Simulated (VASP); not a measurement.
# I in VASP: a series of runs

The runs below take I through single point, with LDA, PBE.

Everything below comes from runs of VASP 6.6.1. Logs are shortened: lines on timing, memory, paths and dates and some standing lists are left out, and cuts for length are marked.

## Step 1: The cell of the first run

The cell holds a sheet with vacuum, 1 atom: a = 3.154 Å, b = 3.154 Å, c = 23.800 Å, α = 90.00°, β = 90.00°, γ = 90.00°.

## Step 2: Single point, LDA

Contents of INCAR:

```
SYSTEM = I
  ALGO = Normal
  DIPOL = 0.5 0.5 0.294
  EDIFF = 1E-6
  ENCUT = 400
  GGA = CA
  GGA_COMPAT = .FALSE.
  IDIPOL = 3
  ISIF = 2
  ISMEAR = 0
  LASPH = .TRUE.
  LCHARG = .FALSE.
  LDIPOL = .TRUE.
  LREAL = .FALSE.
  LWAVE = .FALSE.
  NBANDS = 10
  NELM = 120
  NELMDL = -8
  PREC = Accurate
  SIGMA = 0.1
```

Contents of KPOINTS:

```
k-points
0
G
  18 18 1
  0 0 0
```

Contents of POSCAR:

```
I
1.0
    3.1535509024      0.0000000000      0.0000000000
    0.0000000000      3.1535509024      0.0000000000
    0.0000000000      0.0000000000     23.8000000000
I
1
Direct
    0.5000000000      0.5000000000      0.2941176471
```

Potentials or basis: VASP PAW LDA potentials, release 64 (I).

On the command line:

```sh
cat potpaw_LDA.64/I/POTCAR > POTCAR
mpirun -np 1 vasp_std > vasp.out
```

OUTCAR:

```text
SYSTEM = I
   EDIFF = 1E-6
   ENCUT = 400
   GGA = CA
   ISIF = 2
   ISMEAR = 0
   LASPH = .TRUE.
   LREAL = .FALSE.
   NELM = 120
   NELMDL = -8
   PREC = Accurate

 ion  position               nearest neighbor table
   1  0.500  0.500  0.294-

  LATTYP: Found a simple tetragonal cell.
 ALAT       =     3.1535509024
 C/A-ratio  =     7.5470479902

  Lattice vectors:

 A1 = (   3.1535509024,   0.0000000000,   0.0000000000)
 A2 = (   0.0000000000,   3.1535509024,   0.0000000000)
 A3 = (   0.0000000000,   0.0000000000,  23.8000000000)

Analysis of symmetry for initial positions (statically):
=====================================================================
 Subroutine PRICEL returns:
 Original cell was already a primitive cell.

 Routine SETGRP: Setting up the symmetry group for a
 simple tetragonal supercell.

 Subroutine GETGRP returns: Found 16 space group operations
 (whereof  8 operations were pure point group operations)
 out of a pool of 16 trial point group operations.

The static configuration has the point symmetry C_4v.
 The point group associated with its full space group is D_4h.

Analysis of symmetry for dynamics (positions and initial velocities):
=====================================================================
 Subroutine PRICEL returns:
 Original cell was already a primitive cell.

 Routine SETGRP: Setting up the symmetry group for a
 simple tetragonal supercell.

 Subroutine GETGRP returns: Found 16 space group operations
 (whereof  8 operations were pure point group operations)
 out of a pool of 16 trial point group operations.

The dynamic configuration has the point symmetry C_4v.
 The point group associated with its full space group is D_4h.

 Subroutine INISYM returns: Found 16 space group operations
 (whereof  8 operations are pure point group operations),
 and found     1 'primitive' translations

----------------------------------------------------------------------------------------

                                     Primitive cell

  volume of cell :     236.6882

  direct lattice vectors                    reciprocal lattice vectors
     3.153550902  0.000000000  0.000000000     0.317102857  0.000000000  0.000000000
     0.000000000  3.153550902  0.000000000     0.000000000  0.317102857  0.000000000
     0.000000000  0.000000000 23.800000000     0.000000000  0.000000000  0.042016807

  length of vectors
     3.153550902  3.153550902 23.800000000     0.317102857  0.317102857  0.042016807

  position of ions in fractional coordinates (direct lattice)
     0.500000000  0.500000000  0.294117647

  ion indices of the primitive-cell ions
   primitive index   ion index
                 1           1

----------------------------------------------------------------------------------------

 KPOINTS: k-points

Automatic generation of k-mesh.
 Grid dimensions read from file:
 generate k-points for:   18   18    1

 Generating k-lattice:

  Cartesian coordinates                     Fractional coordinates (reciprocal lattice)
     0.017616825  0.000000000  0.000000000     0.055555556  0.000000000  0.000000000
     0.000000000  0.017616825  0.000000000     0.000000000  0.055555556  0.000000000
     0.000000000  0.000000000  0.042016807     0.000000000  0.000000000  1.000000000

  Length of vectors
     0.017616825  0.017616825  0.042016807

  Shift w.r.t. Gamma in fractional coordinates (k-lattice)
     0.000000000  0.000000000  0.000000000

 Subroutine IBZKPT returns following result:
 ===========================================

 Found     55 irreducible k-points:

 Following reciprocal coordinates:
            Coordinates               Weight
  0.000000  0.000000  0.000000      1.000000
  0.055556  0.000000  0.000000      4.000000
  0.111111  0.000000  0.000000      4.000000
  0.166667  0.000000  0.000000      4.000000
  0.222222  0.000000  0.000000      4.000000
  0.277778  0.000000  0.000000      4.000000
[... 16 lines left out ...]
  0.277778  0.111111  0.000000      8.000000
  0.333333  0.111111  0.000000      8.000000
 [... further k-points ...]
   k-points           NKPTS =     55   k-points in BZ     NKDIM =     55   number of bands    NBANDS=     10
   number of dos      NEDOS =    301   number of ions     NIONS =      1
   total plane-waves  NPLWV =  92160
   dimension x,y,z NGX =    24 NGY =   24 NGZ =  160
   dimension x,y,z NGXF=    48 NGYF=   48 NGZF=  320
   ions per type =               1
   NGX,Y,Z   is equivalent  to a cutoff of  12.65, 12.65, 11.18 a.u.
   NGXF,Y,Z  is equivalent  to a cutoff of  25.30, 25.30, 22.35 a.u.
 SYSTEM =  I
   PREC   = accura    normal or accurate (medium, high low for compatibility)
   ISTART =      0    job   : 0-new  1-cont  2-samecut
   ICHARG =      2    charge: 1-file 2-atom 10-const
   ISPIN  =      1    spin polarized calculation?
   LNONCOLLINEAR =      F non collinear calculations
   LSORBIT =      F    spin-orbit coupling
   LASPH  =      T    aspherical Exc in radial PAW
   ENCUT  =  400.0 eV  29.40 Ry    5.42 a.u.   5.14  5.14 38.81*2*pi/ulx,y,z
   NELM   =    120;   NELMIN=  2; NELMDL= -8     # of ELM steps
   EDIFF  = 0.1E-05   stopping-criterion for ELM
   LREAL  =      F    real-space projection
   EDIFFG = 0.1E-04   stopping-criterion for IOM
   NSW    =      0    number of steps for IOM
   IBRION =     -1    ionic relax: 0-MD 1-quasi-New 2-CG
   NFREE  =      0    steps in history (QN), initial steepest desc. (CG)
   ISIF   =      2    stress and relaxation
   ISYM   =      2    0-nonsym 1-usesym 2-fastsym
   POTIM  = 0.5000    time-step for ionic-motion
   TEBEG  =    0.0;   TEEND  =   0.0 temperature during run
   PSTRESS=    0.0 pullay stress
   NELECT =       7.0000    total number of electrons
   NUPDOWN=      -1.0000    fix difference up-down
   EMIN   =  10.00;   EMAX   =-10.00  energy-range for DOS
   EFERMI =   0.00;   METHOD = LEGACY
   ISMEAR =     0;   SIGMA  =   0.10  broadening in eV -4-tet -1-fermi 0-gaus
   EFERMI_NEDOS =   21; number of points for ismear=-14 and -15
   IALGO  =     38    algorithm
   IMIX   =      4    mixing-type and parameters
     AMIX     =   0.40;   BMIX     =  1.00
     AMIX_MAG =   1.60;   BMIX_MAG =  1.00
  volume/ion in A,a.u.               =     236.69      1597.25
  Fermi-wavevector in a.u.,A,eV,Ry     =   0.506270  0.956711  3.487296  0.256309
  Thomas-Fermi vector in A             =   1.517207
   LORBIT       =      0    0 simple, 1 ext, 2 COOP (PROOUT), +10 PAW based schemes
   GGA     = CA    functional components
   LHFCALC =     F    Hartree Fock is set to
   AEXX    =    0.0000 exact exchange contribution
   IVDW    =     0    specifies the selected vdW correction
   LEPSILON=     F    determine dielectric tensor
   LRPA    =     F    only Hartree local field effects (RPA)
 non-spin polarized calculation
 Gauss-broadening in eV      SIGMA  =   0.10
  energy-cutoff  :      400.00
  volume of cell :      236.69
 maximum number of plane-waves:      4338
 NGX is ok and might be reduce to    24

 number of electron       6.9999999 magnetization

 dipolmoment           0.000000      0.000000     -0.000002 electrons x Angstroem

 Free energy of the ion-electron system (eV)
  ---------------------------------------------------
  ext. energy  EPLUGINS =         0.00000000
  ---------------------------------------------------
  free energy    TOTEN  =        -1.85605838 eV

  energy without entropy =       -1.85240771  energy(sigma->0) =       -1.85423305

 E-fermi :  -4.0621     XC(G=0):  -1.8185

 val. band max:       -4.1027303263   @ k =   0.4444   0.1667   0.0000
 cond. band min:      -4.0509685133   @ k =   0.5000   0.1667   0.0000
 fundamental gap:      0.0517618130
 Fermi energy:        -4.0620788201

 k-point     1 :       0.0000    0.0000    0.0000
  band No.  band energies     occupation
      1     -18.1391      2.00000
      2      -7.4033      2.00000
      3      -3.0839      0.00000
      4      -3.0839      0.00000
      5       0.1573      0.00000
      6       1.3413      0.00000
      7       1.5765      0.00000
      8       2.2809      0.00000
      9       2.4453      0.00000
     10       3.1379      0.00000

 k-point     2 :       0.0556    0.0000    0.0000
  band No.  band energies     occupation
      1     -18.1052      2.00000
      2      -7.3686      2.00000
      3      -3.4417      0.00000
      4      -3.0553      0.00000
      5       0.2071      0.00000
      6       1.3840      0.00000
      7       1.6232      0.00000
      8       2.3247      0.00000
      9       2.4926      0.00000
     10       3.3245      0.00000

 k-point     3 :       0.1111    0.0000    0.0000
  band No.  band energies     occupation
      1     -18.0049      2.00000
      2      -7.2664      2.00000
      3      -4.3039      1.99937
      4      -2.9715      0.00000
      5       0.3496      0.00000
      6       1.5102      0.00000
      7       1.7633      0.00000
      8       2.4546      0.00000
      9       2.6325      0.00000
     10       3.5486      0.00000

 k-point     4 :       0.1667    0.0000    0.0000
  band No.  band energies     occupation
      1     -17.8430      2.00000
      2      -7.1017      2.00000
      3      -5.3615      2.00000
      4      -2.8386      0.00000
      5       0.5803      0.00000
      6       1.7115      0.00000
      7       1.9965      0.00000
      8       2.6635      0.00000
      9       2.8644      0.00000
     10       3.7616      0.00000

 k-point     5 :       0.2222    0.0000    0.0000
  band No.  band energies     occupation
      1     -17.6282      2.00000
      2      -6.8842      2.00000
      3      -6.4396      2.00000
      4      -2.6674      0.00000
      5       0.8993      0.00000
      6       1.9564      0.00000
      7       2.3230      0.00000
      8       2.9217      0.00000
      9       3.1885      0.00000
     10       4.0224      0.00000

 k-point     6 :       0.2778    0.0000    0.0000
  band No.  band energies     occupation
      1     -17.3758      2.00000
      2      -7.4469      2.00000
      3      -6.6296      2.00000
      4      -2.4741      0.00000
      5       1.3069      0.00000
      6       2.0988      0.00000
      7       2.7426      0.00000
      8       3.1055      0.00000
      9       3.6047      0.00000
     10       3.8377      0.00000
[... 183 lines left out ...]
 k-point    21 :       0.1667    0.1111    0.0000
  band No.  band energies     occupation
      1     -17.7086      2.00000
      2      -6.9661      2.00000
      3      -5.2391      2.00000
      4      -4.0397      0.75136
      5       0.7704      0.00000
      6       1.8771      0.00000
      7       2.1833      0.00000
      8       2.8361      0.00000
      9       3.0517      0.00000
     10       4.1892      0.00000

 k-point    22 :       0.2222    0.1111    0.0000
  band No.  band energies     occupation
      1     -17.4938      2.00000
      2      -6.7496      2.00000
      3      -6.3146      2.00000
      4      -3.8544      0.00332
      5       1.0869      0.00000
      6       2.1171      0.00000
      7       2.5096      0.00000
      8       3.0930      0.00000
      9       3.3749      0.00000
     10       4.1772      0.00000

 k-point    23 :       0.2778    0.1111    0.0000
  band No.  band energies     occupation
      1     -17.2412      2.00000
      2      -7.3208      2.00000
      3      -6.4964      2.00000
      4      -3.6420      0.00000
      5       1.4905      0.00000
      6       2.2500      0.00000
      7       2.9291      0.00000
      8       3.2811      0.00000
      9       3.7893      0.00000
     10       4.0151      0.00000

 k-point    24 :       0.3333    0.1111    0.0000
  band No.  band energies     occupation
      1     -16.9747      2.00000
      2      -8.1964      2.00000
      3      -6.2311      2.00000
      4      -3.4251      0.00000
      5       1.9699      0.00000
      6       1.9794      0.00000
      7       3.4415      0.00000
      8       3.5141      0.00000
      9       4.2930      0.00000
     10       4.3094      0.00000

 [... further k-points ...]

------------------------ aborting loop because EDIFF is reached ----------------------------------------

 vacuum level on the upper side and lower side of the slab       (xc-potential included)        -0.219        -0.219

  FORCE on cell =-STRESS in cart. coord.  units (eV):
  Direction    XX          YY          ZZ          XY          YZ          ZX
  --------------------------------------------------------------------------------------
  -------------------------------------------------------------------------------------
  Total        0.0094125      0.0094125     -0.0031795      0.0000000      0.0000000      0.0000000
  in kB        0.0637144      0.0637144     -0.0215222      0.0000000      0.0000000      0.0000000
  external PRESSURE =       0.0353022 kB  Pullay stress =       0.0000000 kB

 VOLUME and BASIS-vectors are now :
 -----------------------------------------------------------------------------
  energy-cutoff  :      400.00
  volume of cell :      236.69
      direct lattice vectors                 reciprocal lattice vectors
     3.153550902  0.000000000  0.000000000     0.317102857  0.000000000  0.000000000
     0.000000000  3.153550902  0.000000000     0.000000000  0.317102857  0.000000000
     0.000000000  0.000000000 23.800000000     0.000000000  0.000000000  0.042016807

 POSITION                                       TOTAL-FORCE (eV/Angst)
 -----------------------------------------------------------------------------------
      1.57678      1.57678      7.00000         0.000000      0.000000     -0.000000
 -----------------------------------------------------------------------------------
    total drift:                               -0.000000     -0.000000     -0.000017

  FREE ENERGIE OF THE ION-ELECTRON SYSTEM (eV)
  ---------------------------------------------------
  free  energy   TOTEN  =        -1.8560583794 eV

  energy  without entropy=       -1.8524077128  energy(sigma->0) =       -1.85423305

 vacuum level on the upper side and lower side of the slab         1.403         1.403
```

Wall time 83 s (1 thread of Intel Xeon 8481C, shared host); peak memory 0.26 GiB.

Results:

```yaml
Free_energy: -1.8561 eV
Band_gap_on_the_k_mesh: zero (an odd number of electrons rules out a gap without spin polarisation)
```

Levels at points of the mesh, in eV from the Fermi level:
| k point | band 1 | band 2 | band 3 | band 4 | band 5 | band 6 | band 7 | band 8 | band 9 |
| --- | --- | --- | --- | --- | --- | --- | --- | --- | --- |
| (0.00, 0.00, 0.00) | -14.08 | -3.34 | 0.98 | 0.98 | 4.22 | 5.40 | 5.64 | 6.34 | 6.51 |
| (0.50, 0.00, 0.00) | -12.56 | -5.56 | -1.82 | 2.11 | 4.90 | 7.58 | 8.24 | 9.05 | 9.41 |
| (0.50, 0.50, 0.00) | -11.02 | -4.19 | -4.19 | -0.46 | 3.65 | 7.44 | 7.44 | 9.75 | 10.73 |

Caveat: spin-orbit coupling is left out, which moves the levels of the heavy elements; an odd number of electrons without spin polarisation forces a metal; a magnetic or distorted state may lie lower.

(Part 1 of 2 ends here.)

The gap in the log of VASP goes by the Fermi energy; the results here count the filled bands.